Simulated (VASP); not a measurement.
SiC: single point with PBE

The system is SiC.

```
Si C
1.0
     0.00000    2.19688    2.19688
     2.19688    0.00000    2.19688
     2.19688    2.19688    0.00000
Si C
1 1
Cartesian
  0.0000 0.0000 0.0000
  1.0984 1.0984 1.0984
```

```
Program                : VASP 6.6.1
Task                   : single point
Functional             : PBE
Potentials or basis    : VASP PAW PBE potentials, release 64 (Si, C)
Cutoff                 : 600 eV
k mesh                 : 8 × 8 × 8
Occupations            : fermi-dirac, width 0.02 eV
Spin                   : no spin polarisation
Dipole correction      : no
Further INCAR settings : ALGO = Normal; EDIFF = 1e-06; NBANDS = 11
```

```
Pressure               : -2.2 GPa
Band gap on the k mesh : 1.38 eV (least direct gap 4.52 eV)
```

Levels at points of the mesh, in eV from the valence-band top:
```csv
k point,band 1,band 2,band 3,band 4,band 5,band 6,band 7,band 8
"(0.00, 0.00, 0.00)",-15.21,0.00,0.00,0.00,5.95,7.14,7.14,7.14
"(0.50, 0.00, 0.00)",-11.74,-8.40,-1.05,-1.05,5.21,7.13,7.13,9.92
"(0.50, 0.50, 0.00)",-10.31,-7.72,-3.14,-3.14,1.38,4.24,13.75,13.75
```

Wall time 10 s on 1 thread of Intel Xeon 8481C, on a shared host, peak memory 0.15 GiB.

A k mesh can miss the band edges.
